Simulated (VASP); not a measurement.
# Bi (R-3m) in VASP: a series of runs, part 2 of 2

VASP 6.6.1. The steps go on from the part before.

## (4) Single point, PBE

This run uses another cell than the first one, of 25.07 Å³/atom.

Input file INCAR:

```
PREC = Accurate
ENCUT = 520
EDIFF = 1E-6
ISMEAR = -1
SIGMA = 0.05
LREAL = False
LASPH = True
NELM = 60
ALGO = Normal
ISIF = 2
LWAVE = False
LCHARG = False
GGA = PE
NBANDS = 22
```

Input file KPOINTS:

```
regular mesh
0
Gamma
  11 11 11
```

Input file POSCAR:

```
Bi
1.0
    1.6510479385     -0.9532329717      5.3106533323
    0.0000000000      1.9064659435      5.3106533323
   -1.6510479385     -0.9532329717      5.3106533323
Bi
2
Direct
    0.2499999866      0.2499999866      0.2499999866
   -0.2499999866     -0.2499999866     -0.2499999866
```

Potentials or basis: VASP PAW PBE potentials, release 64 (Bi_d).

On the command line:

```
$ cat potpaw_PBE.64/Bi_d/POTCAR > POTCAR
$ mpirun -np 1 vasp_std > vasp.out
```

OUTCAR:

```text
PREC = Accurate
   ENCUT = 520
   EDIFF = 1E-6
   ISMEAR = -1
   LREAL = False
   LASPH = True
   NELM = 60
   ISIF = 2
   GGA = PE

 ion  position               nearest neighbor table
   1  0.250  0.250  0.250-   2 3.27   2 3.27   2 3.27   2 3.27   2 3.27   2 3.27
   2  0.750  0.750  0.750-   1 3.27   1 3.27   1 3.27   1 3.27   1 3.27   1 3.27

  LATTYP: Found a trigonal (rhomboedric) cell.
 ALAT       =     5.6424862614
 COS(alpha) =     0.8287587688

  Lattice vectors:

 A1 = (   1.6510479385,  -0.9532329717,   5.3106533323)
 A2 = (   0.0000000000,   1.9064659435,   5.3106533323)
 A3 = (  -1.6510479385,  -0.9532329717,   5.3106533323)

Analysis of symmetry for initial positions (statically):
=====================================================================
 Subroutine PRICEL returns following result:

  LATTYP: Found a trigonal (rhomboedric) cell.
 ALAT       =     3.2688483951
 COS(alpha) =     0.4897772677

  Lattice vectors:

 A1 = (  -1.6510479385,  -0.9532329717,  -2.6553262392)
[... 178 lines left out ...]
  ---------------------------------------------------
  free energy    TOTEN  =        -6.69861584 eV

  energy without entropy =       -6.68621778  energy(sigma->0) =       -6.69241681

 E-fermi :  11.0116     XC(G=0): -11.3708

 val. band max:       11.0033207959   @ k =  -0.2727   0.3636   0.0909
 cond. band min:      11.0197185823   @ k =  -0.3636   0.3636   0.1818
 fundamental gap:      0.0163977864
 Fermi energy:        11.0116205506

 k-point     1 :       0.0000    0.0000    0.0000
  band No.  band energies     occupation
      1     -12.3597      2.00000
      2     -12.3520      2.00000
      3     -12.3520      2.00000
      4     -12.3393      2.00000
      5     -12.3290      2.00000
      6     -12.3290      2.00000
[... 589 lines left out ...]
     21      21.5500      0.00000
     22      21.8171      0.00000

 [... further k-points ...]

------------------------ aborting loop because EDIFF is reached ----------------------------------------

  FORCE on cell =-STRESS in cart. coord.  units (eV):
  Direction    XX          YY          ZZ          XY          YZ          ZX
  --------------------------------------------------------------------------------------
  -------------------------------------------------------------------------------------
  Total        6.5256212      6.5256212      6.5816300     -0.0000000      0.0000000     -0.0000000
  in kB      208.4848482    208.4848482    210.2742553     -0.0000000      0.0000000     -0.0000000
  external PRESSURE =     209.0813172 kB  Pullay stress =       0.0000000 kB

 VOLUME and BASIS-vectors are now :
 -----------------------------------------------------------------------------
  energy-cutoff  :      520.00
  volume of cell :       50.15
      direct lattice vectors                 reciprocal lattice vectors
     1.651047939 -0.953232972  5.310653332     0.302837966 -0.174843581  0.062766916
     0.000000000  1.906465943  5.310653332     0.000000000  0.349687163  0.062766916
    -1.651047939 -0.953232972  5.310653332    -0.302837966 -0.174843581  0.062766916

 POSITION                                       TOTAL-FORCE (eV/Angst)
 -----------------------------------------------------------------------------------
      0.00000      0.00000      3.98299         0.000000      0.000000     -0.000000
      0.00000      0.00000     11.94897         0.000000      0.000000      0.000000
 -----------------------------------------------------------------------------------
    total drift:                                0.000000      0.000000     -0.000000

  FREE ENERGIE OF THE ION-ELECTRON SYSTEM (eV)
  ---------------------------------------------------
  free  energy   TOTEN  =        -6.6986158406 eV

  energy  without entropy=       -6.6862177790  energy(sigma->0) =       -6.69241681
```

OSZICAR:

```text
N       E                     dE             d eps       ncg     rms          rms(c)
DAV:   1     0.309973023333E+03    0.30997E+03   -0.16302E+04  6448   0.184E+03
DAV:   2     0.185686911289E+02   -0.29140E+03   -0.28376E+03  6508   0.461E+02
DAV:   3    -0.589643912041E+01   -0.24465E+02   -0.24094E+02  7756   0.142E+02
DAV:   4    -0.668569204135E+01   -0.78925E+00   -0.78858E+00  8032   0.272E+01
DAV:   5    -0.671826375420E+01   -0.32572E-01   -0.32570E-01  9376   0.499E+00    0.730E-01
DAV:   6    -0.670453902009E+01    0.13725E-01   -0.17656E-02  8544   0.163E+00    0.391E-01
DAV:   7    -0.669882823890E+01    0.57108E-02   -0.81798E-03  9042   0.115E+00    0.966E-02
DAV:   8    -0.669862100739E+01    0.20723E-03   -0.64932E-04  7696   0.294E-01    0.954E-03
DAV:   9    -0.669862060779E+01    0.39959E-06   -0.18872E-05  9586   0.374E-02    0.453E-03
DAV:  10    -0.669861602017E+01    0.45876E-05   -0.12718E-06  5176   0.147E-02    0.726E-04
DAV:  11    -0.669861584062E+01    0.17955E-06   -0.23119E-07  4346   0.688E-03
   1 F= -.66986158E+01 E0= -.66924168E+01  d E =-.123981E-01
```

It took 6.3 min on 1 thread of AMD EPYC 7R13, shared host; peak memory 0.33 GiB.

What came out:

| Quantity | Value |
| --- | --- |
| Free energy | -6.6986 eV |
| Pressure | 20.9 GPa |
| Band gap on the k mesh | zero (bands 15 and 16 overlap by 7.80 eV) |

Levels at points of the mesh, in eV from the Fermi level:
| k point | band 13 | band 14 | band 15 | band 16 | band 17 | band 18 |
| --- | --- | --- | --- | --- | --- | --- |
| (0.00, 0.00, 0.00) | -6.72 | 4.14 | 4.14 | 6.37 | 6.37 | 6.74 |

Caveat: the cell stands under pressure; spin-orbit coupling is left out, which moves the levels of the heavy elements.

## (5) Overview

| cell | gap on the mesh (eV) | pressure (GPa) |
| --- | --- | --- |
| a = 5.157 Å, angles 34.1°, 2 atoms | none | 84.1 |
| a = 5.393 Å, angles 34.2°, 2 atoms | none | 43.0 |
| a = 5.642 Å, angles 34.0°, 2 atoms | none | 20.9 |

Alike in all rows: task single point; level PBE; potentials or basis VASP PAW PBE potentials, release 64 (Bi_d); no spin polarisation; k mesh 11 × 11 × 11; cutoff (eV) 520; smearing fermi-dirac 0.05 eV.

Caveats: the cell stands under pressure; spin-orbit coupling is left out, which moves the levels of the heavy elements.

Total energies depend on the potentials used, so only differences within one code and one set of settings carry meaning.
